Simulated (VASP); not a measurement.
Crystal: Te2Mo.

```
Te Mo
1.0
     3.51820    0.00000    0.00000
    -1.75910    3.04685    0.00000
     0.00000    0.00000   13.97360
Te Mo
4 2
Direct
  0.33333 0.66667 0.62100
  0.66667 0.33333 0.12100
  0.33333 0.66667 0.87900
  0.66667 0.33333 0.37900
  0.33333 0.66667 0.25000
  0.66667 0.33333 0.75000
```

* Program: VASP 6.6.1
* Task: relaxation of cell and atoms
* Functional: LDA
* Potentials or basis: VASP PAW LDA potentials, release 64 (Te, Mo_sv)
* Cutoff: 500 eV
* k mesh: 12 × 12 × 4
* Occupations: gaussian, width 0.01 eV
* Spin: no spin polarisation

At the start: pressure -2.8 GPa; volume 24.96 Å³/atom.

**Question.** Where does the relaxation end?

**Answer.** Over 38 steps the energy falls by 6.8 meV/atom and the volume is 23.99 Å³/atom (-3.9 %); space group P6_3/mmc (No. 194, to 0.1 Å) before and after.

Step by step:
| step | energy change (eV) | largest force (eV/Å) | pressure (GPa) | volume (Å³) |
| --- | --- | --- | --- | --- |
| 1 | 0.0000 | 0.2392 | -2.78 | 149.79 |
| 2 | 0.0670 | 0.8756 | 5.16 | 140.61 |
| 3 | -0.0329 | 0.1404 | -0.13 | 146.35 |
| 4 | -0.0329 | 0.1483 | -0.08 | 146.28 |
| 5 | -0.0378 | 0.0663 | -0.03 | 145.57 |
| 6 | -0.0380 | 0.0434 | -0.01 | 145.37 |
| 7 | -0.0386 | 0.0290 | -0.08 | 145.30 |
| 8 | -0.0396 | 0.0141 | -0.30 | 145.08 |
| 9 | -0.0387 | 0.0999 | -0.70 | 144.65 |
| 10 | -0.0398 | 0.0376 | -0.40 | 144.96 |
| 11 | -0.0400 | 0.0335 | -0.37 | 144.88 |
| 12 | -0.0404 | 0.0214 | -0.27 | 144.62 |
| 13 | -0.0408 | 0.0036 | -0.05 | 144.10 |
| 14 | -0.0408 | 0.0067 | -0.02 | 144.04 |
| 15 | -0.0408 | 0.0058 | -0.03 | 144.05 |
| 16 | -0.0408 | 0.0054 | -0.02 | 144.04 |
| 17 | -0.0408 | 0.0042 | -0.01 | 144.01 |
| 18 | -0.0408 | 0.0016 | 0.02 | 143.93 |
| 19 | -0.0408 | 0.0027 | 0.01 | 143.97 |
| 20 | -0.0408 | 0.0028 | 0.01 | 143.97 |
| 21 | -0.0408 | 0.0029 | 0.01 | 143.97 |
| 22 | -0.0408 | 0.0012 | 0.01 | 143.98 |
| 23 | -0.0408 | 0.0011 | -0.02 | 143.99 |
| 24 | -0.0408 | 0.0005 | -0.02 | 143.98 |
| 25 | -0.0408 | 0.0010 | -0.01 | 143.98 |
| 26 | -0.0408 | 0.0011 | -0.01 | 143.98 |
| 27 | -0.0408 | 0.0011 | -0.01 | 143.98 |
| 28 | -0.0408 | 0.0008 | -0.01 | 143.98 |
| 29 | -0.0408 | 0.0002 | -0.01 | 143.97 |
| 30 | -0.0408 | 0.0025 | -0.01 | 143.95 |
| 31 | -0.0408 | 0.0011 | 0.01 | 143.96 |
| 32 | -0.0408 | 0.0005 | 0.00 | 143.97 |
| 33 | -0.0408 | 0.0004 | -0.01 | 143.97 |
| 34 | -0.0408 | 0.0000 | -0.01 | 143.96 |
| 35 | -0.0408 | 0.0013 | 0.01 | 143.94 |
| 36 | -0.0408 | 0.0008 | 0.01 | 143.95 |
| 37 | -0.0408 | 0.0004 | 0.01 | 143.95 |
| 38 | -0.0408 | 0.0002 | 0.00 | 143.96 |

Final structure:
```
Te Mo
1.0
     3.47437    0.00000    0.00000
    -1.73719    3.00889    0.00000
     0.00000    0.00000   13.77055
Te Mo
4 2
Direct
  0.33333 0.66667 0.61933
  0.66667 0.33333 0.11933
  0.33333 0.66667 0.88067
  0.66667 0.33333 0.38067
  0.33333 0.66667 0.25000
  0.66667 0.33333 0.75000
```

The LDA cell relaxation behind this (6 atoms in its input) took 23 min on 8 MPI ranks of Intel Xeon Platinum 8259CL (Skylake/Cascade Lake). The command was `mpirun -np 8 vasp_std > vasp.out`. The host was shared, so the time is rough.
